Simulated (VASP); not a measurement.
A run of VASP 6.6.1:

The input POSCAR:

```
PbSeS
1.0
    3.8939893738      0.0000000000      0.0000000000
   -1.9469946869      3.3722937198      0.0000000000
    0.0000000000      0.0000000000     30.1315814032
Pb S Se
1 1 1
Direct
    0.0000000000      0.0000000000      0.3004200915
    0.3333333333      0.6666666667      0.3505144933
    0.6666666667      0.3333333333      0.2451352112
```

INCAR.step1

```
SYSTEM = PbSeS
PREC     = Accurate       ! precision mode
ENCUT    = 520            ! plane-wave cutoff, eV
EDIFF    = 1E-5           ! SCF threshold, eV
ISMEAR   = 0              ! smearing method
SIGMA    = 0.01           ! smearing width, eV
LREAL    = .False.        ! projectors in reciprocal space
LASPH    = .True.         ! aspherical terms in the spheres
NELM     = 100            ! most SCF steps
ALGO     = Normal         ! electronic algorithm
ISIF     = 2              ! what is computed and relaxed
LWAVE    = .True.         ! write WAVECAR
LDIPOL   = .True.       
IDIPOL   = 3            
DIPOL    = 0.5 0.5 0.299
GGA      = PE             ! functional
NBANDS   = 20             ! bands
```

The input INCAR.step2:

```
SYSTEM = PbSeS
PREC     = Accurate       ! precision mode
ENCUT    = 520            ! plane-wave cutoff, eV
EDIFF    = 1E-6           ! SCF threshold, eV
ISMEAR   = 0              ! smearing method
SIGMA    = 0.01           ! smearing width, eV
LREAL    = .False.        ! projectors in reciprocal space
LASPH    = .True.         ! aspherical terms in the spheres
NELM     = 100            ! most SCF steps
ALGO     = Normal         ! electronic algorithm
ISIF     = 2              ! what is computed and relaxed
LWAVE    = .False.        ! write WAVECAR
LCHARG   = .True.         ! write CHGCAR
LDIPOL   = .True.       
IDIPOL   = 3            
DIPOL    = 0.5 0.5 0.299
GGA      = PE             ! functional
LHFCALC  = .True.         ! exact exchange
HFSCREEN = 0.2079         ! screening, 1/A
PRECFOCK = Normal       
LELF     = .True.         ! ELF
LVHAR    = .True.       
LVACPOTAV= .True.       
ISTART   = 1            
NBANDS   = 20             ! bands
```

File KPOINTS:

```
regular mesh
0
Gamma
  6 6 1
  0 0 0
```

Potentials or basis: VASP PAW PBE potentials, release 64 (Pb_d, S, Se).

Command:

```console
$ cat potpaw_PBE.64/Pb_d/POTCAR potpaw_PBE.64/S/POTCAR potpaw_PBE.64/Se/POTCAR > POTCAR
$ cp INCAR.step1 INCAR
$ mpirun -np 1 vasp_std > vasp.out
$ cp INCAR.step2 INCAR
$ mpirun -np 1 vasp_std > vasp.out
```

Hardware: 1 thread of Oxide Virtual Turin-like Processor (shared host).

How long does it take, and how much memory?

It took 2 h on 1 thread of Oxide Virtual Turin-like Processor, on a shared host, peak memory 0.68 GiB. Counts: k points 7.
